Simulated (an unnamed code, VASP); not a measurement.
CsAg2: VASP beside the unnamed code

Contents of INCAR:

```
SYSTEM = CsAg2
PREC = Accurate
ENCUT = 600
EDIFF = 1E-6
ISMEAR = 0
SIGMA = 0.2
LREAL = .FALSE.
LASPH = .TRUE.
NELM = 100
ALGO = Fast
ISIF = 3
LWAVE = .FALSE.
LCHARG = .FALSE.
GGA = PE
IBRION = 2
NSW = 80
EDIFFG = -0.025
LUSENCCL = .FALSE.
```

The input KPOINTS:

```
Automatic mesh
0
G
  6 6 2
  0 0 0
```

Contents of POSCAR:

```
CsAg2
1.0
    4.7769883272      0.0558445654     -0.0705752504
   -2.3401313458      4.1350681125     -0.0193355990
   -0.1589496385     -0.1420541140     10.6488756136
Cs Ag
2 4
Direct
   -0.0025901622      1.0044605530      0.2459396712
   -0.0212895707      1.0044058282      0.7529064024
    0.3448698477      0.6674443374      0.0061292782
    0.3398350850      0.6614184504      0.5001144111
    0.6754602942      0.3369637834      0.4948995712
    0.6637145060      0.3253070476      1.0000106660
```

Input for the unnamed code:

```yaml
crystal:
  lattice:
    - [4.7769883272, 0.0558445654, -0.0705752504]
    - [-2.3401313458, 4.1350681125, -0.019335599]
    - [-0.1589496385, -0.142054114, 10.6488756136]
  atoms:
    - { symbol: Cs, position: [-0.0025901622, 1.004460553, 0.2459396712] }
    - { symbol: Cs, position: [-0.0212895707, 1.0044058282, 0.7529064024] }
    - { symbol: Ag, position: [0.3448698477, 0.6674443374, 0.0061292782] }
    - { symbol: Ag, position: [0.339835085, 0.6614184504, 0.5001144111] }
    - { symbol: Ag, position: [0.6754602942, 0.3369637834, 0.4948995712] }
    - { symbol: Ag, position: [0.663714506, 0.3253070476, 1.000010666] }
basis:
  ecutwfc: 420
kpoints:
  mp_grid: { grid: [6, 6, 2] }
hamiltonian:
  xc: pbe
scf:
  occupations: { method: gaussian, width: 0.2 }
  lower_state_search: "off"
output:
  forces: true
  stress: true
  eigenvalues: true
relax:
  adjacent_minimum: "off"
  f_tol: 0.025
  max_steps: 60
  cell: { stress_tol: 0.25 }
```

Change from the starting cell: cell x2, atoms moved at random (sigma 0.05 Å) and cell strained at random (1.5 %), then relaxed without symmetry.

Alike in both runs: task relaxation of cell and atoms; functional PBE; k mesh 6 × 6 × 2; occupations gaussian, width 0.2 eV; no spin polarisation.

|  | VASP | unnamed code |
| --- | --- | --- |
| version | VASP 6.6.1 | unnamed code |
| potentials or method | VASP PAW PBE potentials, release 64 (Cs_sv, Ag) | scalar-relativistic, plane waves, PAW |
| plane-wave cutoff (eV) | 600 | 420 |
| valence electrons in the cell | 62 | 94 |

The unnamed code gave:

| Item | Value |
| --- | --- |
| gap on the k mesh at the Fermi level, each at its own relaxed structure (eV) | none |
| relaxed volume (Å³/atom) | 37.08 |
| relaxed length of the cell vector where the two differ most in proportion (Å) | 10.914 |

Task: What did VASP give for the same quantities?

Result: gap on the k mesh at the Fermi level, each at its own relaxed structure (eV): none; relaxed volume (Å³/atom): 37.05; relaxed length of the cell vector where the two differ most in proportion (Å): 10.889.

A gap of «none» marks a metal or a gap that the smearing closes. VASP's potentials hold 62 valence electrons a cell and the unnamed code's 94, so a difference there can come from the potentials and not from the codes.

Spin-orbit coupling is off throughout.

Time and hardware:

- unnamed code: 187 s of wall time on 1 thread of an Arm Neoverse V1, started by `dft run input.yaml --threads 1 --pin off --max-ram 2048MiB --backend cpu --events-out ev --progress --plain --runs-dir out`.

Each time is that of a single run on a shared host, so it is rough. The unnamed code's time covers its whole relaxation, of 4 steps. The unnamed code was a development build. These times show the scale of the cost.
